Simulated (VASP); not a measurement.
Runs of VASP 6.6.1 on Ce. The structure is that of space group Fm-3m (No. 225), or close to it. The cells are those of the table. 

```tsv
level	cell	gap on the mesh (eV)	pressure (GPa)	moment (μB)
PBEsol	a = 3.575 Å, angles 60.0°, 1 atom	none	(b)	0.01
PBEsol	a = 3.625 Å, angles 60.0°, 1 atom	none	-7.9	(d)
PBEsol	a = 3.721 Å, angles 60.0°, 1 atom	none	-7.8	1.00
PBEsol	a = 3.600 Å, angles 60.0°, 1 atom	none	(a)	0.20
PBEsol	a = 3.650 Å, angles 60.0°, 1 atom	none	-7.9	0.73
PBEsol	a = 3.674 Å, angles 60.0°, 1 atom	none	-7.9	(c)
PBEsol	a = 3.698 Å, angles 60.0°, 1 atom	none	-7.8	0.92
PBE	a = 3.650 Å, angles 60.0°, 1 atom	none	-5.1	0.83
```

Alike in all rows: task single point; potentials or basis VASP PAW PBE potentials, release 64 (Ce); spin collinear, ferromagnetic start; k mesh 9 × 9 × 9; cutoff (eV) 500; smearing fermi-dirac 0.05 eV.

Problem. Fill in the values left out.

Solution. (a) -8.1; (b) -8.0; (c) 0.84; (d) 0.59.

Caveats: the magnetic or orbital state may not be the lowest; the cell stands under tension; spin-orbit coupling is left out, which moves the levels of the heavy elements; semilocal functionals describe open f shells poorly, which spoils levels, moments and volumes; the PAW data sets were made with another functional, which shifts forces and pressure a little (at least some runs); the moments typed at the start vanished in this run (at least some runs).

A k mesh can miss the band edges, and the runs leave out spin-orbit coupling on Ce.

A gap of «none» marks levels without a gap at the run's occupations.

Wall times: PBE single point, 53 s on one MPI rank of AMD EPYC 7R13 (Zen 3); PBEsol single point (7 runs), 44 to 66 s each on one MPI rank of Intel Xeon Platinum 8259CL (Skylake/Cascade Lake). Launch command: `mpirun -np 1 vasp_std > vasp.out`. Each time covers all that its run computed. The hosts were shared with other jobs.
